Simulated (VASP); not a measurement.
Wanted: the native input for a VASP 6.6.1 run.

* Task: single point
* Functional: LDA
* Potentials or basis: VASP PAW LDA potentials, release 64 (Ag)
* Cutoff: 400 eV
* k mesh: 6 × 13 × 1
* Occupations: fermi-dirac, width 0.05 eV
* Spin: no spin polarisation
* Dipole correction: yes
* k mesh for the DOS: 9 × 20 × 1
* Occupations for the DOS: tetrahedron
* Further INCAR settings: ALGO = Normal; EDIFF = 1e-06; NBANDS = 12; NELMDL = -8

The system is Ag, a wire with vacuum.

```
CELL_PARAMETERS angstrom
6.92824 0.00000 0.00000
0.00000 2.82844 0.00000
0.00000 0.00000 16.00000
ATOMIC_POSITIONS crystal
Ag 0.00000 0.00000 0.50000
```

These files were run (other wordings do the same):

POSCAR

```
Ag
1.0
    6.9282389536      0.0000000000      0.0000000000
    0.0000000000      2.8284417087      0.0000000000
    0.0000000000      0.0000000000     16.0000000000
Ag
1
Direct
    0.0000000000      0.0000000000      0.5000000000
```

INCAR.step1

```
PREC     = Accurate       # precision mode
ENCUT    = 400            # plane-wave cutoff, eV
EDIFF    = 1E-6           # SCF threshold, eV
ISMEAR   = -1             # smearing method
SIGMA    = 0.05           # smearing width, eV
LREAL    = F              # projectors in reciprocal space
LASPH    = T              # aspherical terms in the spheres
NELM     = 120            # most SCF steps
ALGO     = Normal         # electronic algorithm
ISIF     = 2              # what is computed and relaxed
LWAVE    = F              # write WAVECAR
LCHARG   = T              # write CHGCAR
LMAXMIX  = 4              # l up to which the mixer works
LDIPOL   = T            
IDIPOL   = 3            
DIPOL    = 0.5 0.5 0.500
GGA      = CA             # functional
NBANDS   = 12             # bands
GGA_COMPAT= F            
NEDOS    = 2001           # points of the DOS
LORBIT   = 11             # projections on sites
NELMDL   = -8
```

KPOINTS.step1

```
regular mesh
0
Gamma
  6 13 1
```

INCAR.step2

```
PREC     = Accurate       # precision mode
ENCUT    = 400            # plane-wave cutoff, eV
EDIFF    = 1E-6           # SCF threshold, eV
ISMEAR   = -5             # smearing method
SIGMA    = 0.05           # smearing width, eV
LREAL    = F              # projectors in reciprocal space
LASPH    = T              # aspherical terms in the spheres
NELM     = 120            # most SCF steps
ALGO     = Normal         # electronic algorithm
ISIF     = 2              # what is computed and relaxed
LWAVE    = F              # write WAVECAR
LCHARG   = F              # write CHGCAR
LMAXMIX  = 4              # l up to which the mixer works
LDIPOL   = T            
IDIPOL   = 3            
DIPOL    = 0.5 0.5 0.500
GGA      = CA             # functional
LORBIT   = 11             # projections on sites
NBANDS   = 12             # bands
NEDOS    = 2001           # points of the DOS
ICHARG   = 11             # starting density
GGA_COMPAT= F            
NELMDL   = -8
```

KPOINTS.step2

```
regular mesh
0
Gamma
  9 20 1
```

Potentials or basis: VASP PAW LDA potentials, release 64 (Ag).

Command:

```bash
$ cat potpaw_LDA.64/Ag/POTCAR > POTCAR
$ cp INCAR.step1 INCAR
$ cp KPOINTS.step1 KPOINTS
$ mpirun -np 1 vasp_std > vasp.out
$ cp INCAR.step2 INCAR
$ cp KPOINTS.step2 KPOINTS
$ mpirun -np 1 vasp_std > vasp.out
```

Results of the run:

The valence electrons inside the program's atomic spheres are Ag 9.73.

It took 85 s on 1 thread of Intel(R) Xeon(R) Processor (Emerald Rapids), on a shared host, peak memory 0.29 GiB.
